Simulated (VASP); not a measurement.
Wanted: the native input for a VASP 6.6.1 run.

```yaml
Task: single point
Functional: LDA
Potentials_or_basis: VASP PAW LDA potentials, release 64 (Si, O)
Cutoff: 600 eV
k_mesh: 6 × 6 × 4
Occupations: gaussian, width 0.02 eV
Spin: no spin polarisation
Dipole_correction: no
Further_INCAR_settings: ALGO = Normal; EDIFF = 1e-06; NBANDS = 34
```

The structure of SiO2 (eos) lies in POSCAR:

```
SiO2
1.0
    5.0188057052      0.0000000000      0.0000000000
   -2.5094028526      4.3464132374      0.0000000000
    0.0000000000      0.0000000000      5.4987960433
Si O
3 6
Direct
    0.4817079962      0.0000000000      0.6666666667
    0.0000000000      0.4817079962      0.3333333333
    0.5182920038      0.5182920038      0.0000000000
    0.4172675523      0.2460822604      0.8033004458
    0.2460822604      0.4172675523      0.1966995542
    0.7539177396      0.1711852919      0.4699671125
    0.5827324477      0.8288147081      0.8633662209
    0.8288147081      0.5827324477      0.1366337791
    0.1711852919      0.7539177396      0.5300328875
```

This cell differs from its parent crystal: volume scaled by 1.09, then relaxed in part.

One way to write it, as run:

INCAR

```
  PREC = Accurate
  ENCUT = 600
  EDIFF = 1E-6
  ISMEAR = 0
  SIGMA = 0.02
  LREAL = False
  LASPH = True
  NELM = 120
  ALGO = Normal
  ISIF = 2
  LWAVE = False
  LCHARG = True
  GGA = CA
  LELF = True
  LVHAR = True
  NBANDS = 34
  GGA_COMPAT = False
```

KPOINTS

```
Automatic mesh
0
Gamma
  6 6 4
```

Potentials or basis: VASP PAW LDA potentials, release 64 (Si, O).

The run is started by

```bash
$ cat potpaw_LDA.64/Si/POTCAR potpaw_LDA.64/O/POTCAR > POTCAR
$ mpirun -np 1 vasp_std > vasp.out
```

It gave:

```
Pressure               : -2.1 GPa
Largest force          : 0.011 eV/Å
Band gap on the k mesh : 5.55 eV, indirect (least direct gap 5.94 eV)
```

Run time: 2.1 min on 1 thread of Intel Xeon 8259CL, on a shared host, peak memory 0.25 GiB.
